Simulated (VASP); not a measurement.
# TeW (P4/nmm) in VASP: a series of runs

TeW is run at these levels: PBE; tasks: single point, relaxation of cell and atoms.

Program: VASP 6.6.1. These are calculated values, not measurements. Logs are shortened: lines on timing, memory, paths and dates and some standing lists are left out, and cuts for length are marked.

### 1 The cell of the first run

Symmetry: P4/nmm, No. 129, tetragonal system. Conventional cell: a = 3.908 Å, b = 3.908 Å, c = 7.142 Å, α = 90.00°, β = 90.00°, γ = 90.00°. Within 3.6 Å of Te (site symmetry 4mm) lie 4 W at 2.77 Å. Within 3.6 Å of W (site symmetry -4m2) lie 4 W at 2.76 Å and 4 Te at 2.77 Å.

### 2 Single point, PBE

Contents of INCAR:

```
  PREC = Accurate
  ENCUT = 500
  EDIFF = 1E-6
  ISMEAR = 0
  SIGMA = 0.2
  LREAL = False
  LASPH = True
  NELM = 120
  ALGO = Normal
  ISIF = 2
  LWAVE = False
  LCHARG = False
  GGA = PE
  NBANDS = 28
  GGA_COMPAT = False
```

Contents of KPOINTS:

```
Automatic mesh
0
Gamma
  5 5 3
```

Contents of POSCAR:

```
TeW
1.0
    3.9075583076      0.0000000000      0.0000000000
    0.0000000000      3.9075583076      0.0000000000
    0.0000000000      0.0000000000      7.1415001212
Te W
2 2
Direct
    0.5000000000      0.0000000000      0.7260025589
    0.0000000000      0.5000000000      0.2739974411
    0.5000000000      0.5000000000      0.0000000000
    0.0000000000      0.0000000000      0.0000000000
```

Potentials or basis: VASP PAW PBE potentials, release 64 (Te, W_sv).

On the command line:

```sh
cat potpaw_PBE.64/Te/POTCAR potpaw_PBE.64/W_sv/POTCAR > POTCAR
mpirun -np 1 vasp_std > vasp.out
```

OUTCAR:

```text
PREC = Accurate
   ENCUT = 500
   EDIFF = 1E-6
   ISMEAR = 0
   LREAL = False
   LASPH = True
   NELM = 120
   ISIF = 2
   GGA = PE

 ion  position               nearest neighbor table
   1  0.500  0.000  0.726-   3 2.77   4 2.77   3 2.77   4 2.77
   2  0.000  0.500  0.274-   3 2.77   4 2.77   4 2.77   3 2.77
   3  0.500  0.500  0.000-   4 2.76   4 2.76   4 2.76   4 2.76   2 2.77   2 2.77   1 2.77   1 2.77

   4  0.000  0.000  0.000-   3 2.76   3 2.76   3 2.76   3 2.76   2 2.77   1 2.77   1 2.77   2 2.77

  LATTYP: Found a simple tetragonal cell.
 ALAT       =     3.9075583076
 C/A-ratio  =     1.8276119149

  Lattice vectors:

 A1 = (   3.9075583076,   0.0000000000,   0.0000000000)
 A2 = (   0.0000000000,   3.9075583076,   0.0000000000)
 A3 = (   0.0000000000,   0.0000000000,   7.1415001212)

Analysis of symmetry for initial positions (statically):
=====================================================================
 Subroutine PRICEL returns:
 Original cell was already a primitive cell.

 Routine SETGRP: Setting up the symmetry group for a
 simple tetragonal supercell.

 Subroutine GETGRP returns: Found 16 space group operations
 (whereof  8 operations were pure point group operations)
 out of a pool of 16 trial point group operations.

The static configuration has the point symmetry D_2d.
 The point group associated with its full space group is D_4h.

Analysis of symmetry for dynamics (positions and initial velocities):
=====================================================================
 Subroutine PRICEL returns:
 Original cell was already a primitive cell.

 Routine SETGRP: Setting up the symmetry group for a
 simple tetragonal supercell.

 Subroutine GETGRP returns: Found 16 space group operations
 (whereof  8 operations were pure point group operations)
 out of a pool of 16 trial point group operations.

The dynamic configuration has the point symmetry D_2d.
 The point group associated with its full space group is D_4h.

 Subroutine INISYM returns: Found 16 space group operations
 (whereof  8 operations are pure point group operations),
 and found     1 'primitive' translations

----------------------------------------------------------------------------------------

                                     Primitive cell

  volume of cell :     109.0437

  direct lattice vectors                    reciprocal lattice vectors
     3.907558308  0.000000000  0.000000000     0.255914287  0.000000000  0.000000000
     0.000000000  3.907558308  0.000000000     0.000000000  0.255914287  0.000000000
     0.000000000  0.000000000  7.141500121     0.000000000  0.000000000  0.140026603

  length of vectors
     3.907558308  3.907558308  7.141500121     0.255914287  0.255914287  0.140026603

  position of ions in fractional coordinates (direct lattice)
     0.500000000  0.000000000  0.726002559
     0.000000000  0.500000000  0.273997441
     0.500000000  0.500000000  0.000000000
     0.000000000  0.000000000  0.000000000

  ion indices of the primitive-cell ions
   primitive index   ion index
                 1           1
                 2           2
                 3           3
                 4           4

----------------------------------------------------------------------------------------

 KPOINTS: Automatic mesh

Automatic generation of k-mesh.
 Grid dimensions read from file:
 generate k-points for:    5    5    3

 Generating k-lattice:

  Cartesian coordinates                     Fractional coordinates (reciprocal lattice)
     0.051182857  0.000000000  0.000000000     0.200000000  0.000000000  0.000000000
     0.000000000  0.051182857  0.000000000     0.000000000  0.200000000  0.000000000
     0.000000000  0.000000000  0.046675534     0.000000000  0.000000000  0.333333333

  Length of vectors
     0.051182857  0.051182857  0.046675534

  Shift w.r.t. Gamma in fractional coordinates (k-lattice)
     0.000000000  0.000000000  0.000000000

 Subroutine IBZKPT returns following result:
 ===========================================

 Found     12 irreducible k-points:

 Following reciprocal coordinates:
            Coordinates               Weight
  0.000000  0.000000  0.000000      1.000000
  0.200000  0.000000  0.000000      4.000000
  0.400000  0.000000  0.000000      4.000000
  0.200000  0.200000  0.000000      4.000000
  0.400000  0.200000  0.000000      8.000000
  0.400000  0.400000  0.000000      4.000000
  0.000000  0.000000  0.333333      2.000000
  0.200000  0.000000  0.333333      8.000000
  0.400000  0.000000  0.333333      8.000000
  0.200000  0.200000  0.333333      8.000000
  0.400000  0.200000  0.333333     16.000000
  0.400000  0.400000  0.333333      8.000000
   k-points           NKPTS =     12   k-points in BZ     NKDIM =     12   number of bands    NBANDS=     28
   number of dos      NEDOS =    301   number of ions     NIONS =      4
   total plane-waves  NPLWV =  42336
   dimension x,y,z NGX =    28 NGY =   28 NGZ =   54
   dimension x,y,z NGXF=    56 NGYF=   56 NGZF=  108
   ions per type =               2   2
   NGX,Y,Z   is equivalent  to a cutoff of  11.91, 11.91, 12.57 a.u.
   NGXF,Y,Z  is equivalent  to a cutoff of  23.83, 23.83, 25.14 a.u.
 SYSTEM =  unknown system
   PREC   = accura    normal or accurate (medium, high low for compatibility)
   ISTART =      0    job   : 0-new  1-cont  2-samecut
   ICHARG =      2    charge: 1-file 2-atom 10-const
   ISPIN  =      1    spin polarized calculation?
   LNONCOLLINEAR =      F non collinear calculations
   LSORBIT =      F    spin-orbit coupling
   LASPH  =      T    aspherical Exc in radial PAW
   ENCUT  =  500.0 eV  36.75 Ry    6.06 a.u.   7.12  7.12 13.02*2*pi/ulx,y,z
   NELM   =    120;   NELMIN=  2; NELMDL= -5     # of ELM steps
   EDIFF  = 0.1E-05   stopping-criterion for ELM
   LREAL  =      F    real-space projection
   EDIFFG = 0.1E-04   stopping-criterion for IOM
   NSW    =      0    number of steps for IOM
   IBRION =     -1    ionic relax: 0-MD 1-quasi-New 2-CG
   NFREE  =      0    steps in history (QN), initial steepest desc. (CG)
   ISIF   =      2    stress and relaxation
   ISYM   =      2    0-nonsym 1-usesym 2-fastsym
   POTIM  = 0.5000    time-step for ionic-motion
   TEBEG  =    0.0;   TEEND  =   0.0 temperature during run
   PSTRESS=    0.0 pullay stress
   NELECT =      40.0000    total number of electrons
   NUPDOWN=      -1.0000    fix difference up-down
   EMIN   =  10.00;   EMAX   =-10.00  energy-range for DOS
   EFERMI =   0.00;   METHOD = LEGACY
   ISMEAR =     0;   SIGMA  =   0.20  broadening in eV -4-tet -1-fermi 0-gaus
   EFERMI_NEDOS =   21; number of points for ismear=-14 and -15
   IALGO  =     38    algorithm
   IMIX   =      4    mixing-type and parameters
     AMIX     =   0.40;   BMIX     =  1.00
     AMIX_MAG =   1.60;   BMIX_MAG =  1.00
  volume/ion in A,a.u.               =      27.26       183.97
  Fermi-wavevector in a.u.,A,eV,Ry     =   1.171911  2.214591 18.685913  1.373376
  Thomas-Fermi vector in A             =   2.308348
   LORBIT       =      0    0 simple, 1 ext, 2 COOP (PROOUT), +10 PAW based schemes
   GGA     = PE    functional components
   LHFCALC =     F    Hartree Fock is set to
   AEXX    =    0.0000 exact exchange contribution
   IVDW    =     0    specifies the selected vdW correction
   LEPSILON=     F    determine dielectric tensor
   LRPA    =     F    only Hartree local field effects (RPA)
 non-spin polarized calculation
 Gauss-broadening in eV      SIGMA  =   0.20
  energy-cutoff  :      500.00
  volume of cell :      109.04
 maximum number of plane-waves:      2779
   NGX = 15   NGY = 15   NGZ = 27

 number of electron      39.9999989 magnetization

 Free energy of the ion-electron system (eV)
  ---------------------------------------------------
  ext. energy  EPLUGINS =         0.00000000
  ---------------------------------------------------
  free energy    TOTEN  =       -31.10942843 eV

  energy without entropy =      -31.05698474  energy(sigma->0) =      -31.08320658

 E-fermi :   7.3148     XC(G=0):  -9.9372

 val. band max:        7.3134710400   @ k =   0.4000   0.0000   0.0000
 cond. band min:       7.3318784375   @ k =   0.4000   0.0000   0.3333
 fundamental gap:      0.0184073976
 Fermi energy:         7.3148134488

 k-point     1 :       0.0000    0.0000    0.0000
  band No.  band energies     occupation
      1     -67.2846      2.00000
      2     -67.1787      2.00000
      3     -31.8075      2.00000
      4     -31.8075      2.00000
      5     -31.6029      2.00000
      6     -31.4082      2.00000
[... 20 lines left out ...]
     27      12.2577      0.00000
     28      12.2954      0.00000

 k-point     2 :       0.2000    0.0000    0.0000
  band No.  band energies     occupation
      1     -67.2744      2.00000
      2     -67.1887      2.00000
      3     -31.7496      2.00000
      4     -31.7419      2.00000
      5     -31.5832      2.00000
      6     -31.4258      2.00000
[... 20 lines left out ...]
     27      10.4942      0.00000
     28      11.4398      0.00000

 k-point     3 :       0.4000    0.0000    0.0000
  band No.  band energies     occupation
      1     -67.2478      2.00000
      2     -67.2151      2.00000
      3     -31.5883      2.00000
      4     -31.5672      2.00000
      5     -31.5323      2.00000
      6     -31.4732      2.00000
[... 20 lines left out ...]
     27      11.2639      0.00000
     28      12.0024      0.00000

 k-point     4 :       0.2000    0.2000    0.0000
  band No.  band energies     occupation
      1     -67.2661      2.00000
      2     -67.1968      2.00000
      3     -31.8465      2.00000
      4     -31.5671      2.00000
      5     -31.5427      2.00000
      6     -31.4398      2.00000
[... 206 lines left out ...]
     27      10.9291      0.00000
     28      12.2782      0.00000

 k-point    11 :       0.4000    0.2000    0.3333
  band No.  band energies     occupation
      1     -67.2446      2.00000
      2     -67.2181      2.00000
      3     -31.8066      2.00000
      4     -31.6330      2.00000
      5     -31.5261      2.00000
      6     -31.4774      2.00000
[... 20 lines left out ...]
     27      10.9425      0.00000
     28      11.3458      0.00000

 k-point    12 :       0.4000    0.4000    0.3333
  band No.  band energies     occupation
      1     -67.2362      2.00000
      2     -67.2261      2.00000
      3     -31.9085      2.00000
      4     -31.8435      2.00000
      5     -31.5090      2.00000
      6     -31.4904      2.00000
[... 20 lines left out ...]
     27      11.3737      0.00000
     28      11.7351      0.00000

------------------------ aborting loop because EDIFF is reached ----------------------------------------

  FORCE on cell =-STRESS in cart. coord.  units (eV):
  Direction    XX          YY          ZZ          XY          YZ          ZX
  --------------------------------------------------------------------------------------
  -------------------------------------------------------------------------------------
  Total        0.1259668      0.1259668      0.5901206      0.0000000      0.0000000      0.0000000
  in kB        1.8508285      1.8508285      8.6706360      0.0000000      0.0000000      0.0000000
  external PRESSURE =       4.1240977 kB  Pullay stress =       0.0000000 kB

 VOLUME and BASIS-vectors are now :
 -----------------------------------------------------------------------------
  energy-cutoff  :      500.00
  volume of cell :      109.04
      direct lattice vectors                 reciprocal lattice vectors
     3.907558308  0.000000000  0.000000000     0.255914287  0.000000000  0.000000000
     0.000000000  3.907558308  0.000000000     0.000000000  0.255914287  0.000000000
     0.000000000  0.000000000  7.141500121     0.000000000  0.000000000  0.140026603

 POSITION                                       TOTAL-FORCE (eV/Angst)
 -----------------------------------------------------------------------------------
      1.95378      0.00000      5.18475         0.000000      0.000000     -0.099438
      0.00000      1.95378      1.95675         0.000000      0.000000      0.099438
      1.95378      1.95378      0.00000        -0.000000     -0.000000      0.000000
      0.00000      0.00000      0.00000        -0.000000      0.000000      0.000000
 -----------------------------------------------------------------------------------
    total drift:                                0.000000      0.000000     -0.000000

  FREE ENERGIE OF THE ION-ELECTRON SYSTEM (eV)
  ---------------------------------------------------
  free  energy   TOTEN  =       -31.1094284258 eV

  energy  without entropy=      -31.0569847361  energy(sigma->0) =      -31.08320658
```

It took 29 s on 1 thread of Intel Xeon 8481C, shared host; peak memory 0.2 GiB.

Results:

```
Free energy            : -31.1094 eV
Pressure               : 0.4 GPa
Largest force          : 0.099 eV/Å
Band gap on the k mesh : 0.01 eV (least direct gap 0.27 eV)
```

Forces on the atoms (eV/Å):
```
Te   0.000  0.000 -0.099
Te   0.000  0.000  0.099
W    0.000  0.000  0.000
W    0.000  0.000  0.000
```

Stress tensor (GPa, compression positive):
```
0.19 0.00 0.00
0.00 0.19 0.00
0.00 0.00 0.87
```

Levels at points of the mesh, in eV from the valence-band top:
```
           k point  band 18  band 19  band 20  band 21  band 22  band 23
(0.00, 0.00, 0.00)    -2.42    -1.08    -0.80     1.33     1.53     1.53
```

Caveat: spin-orbit coupling is left out, which moves the levels of the heavy elements; this functional lacks dispersion, which binds layers or chains, so the pressure and a relaxed spacing across them are unreliable. A k mesh can miss the band edges.

[end of part 1 of 2]
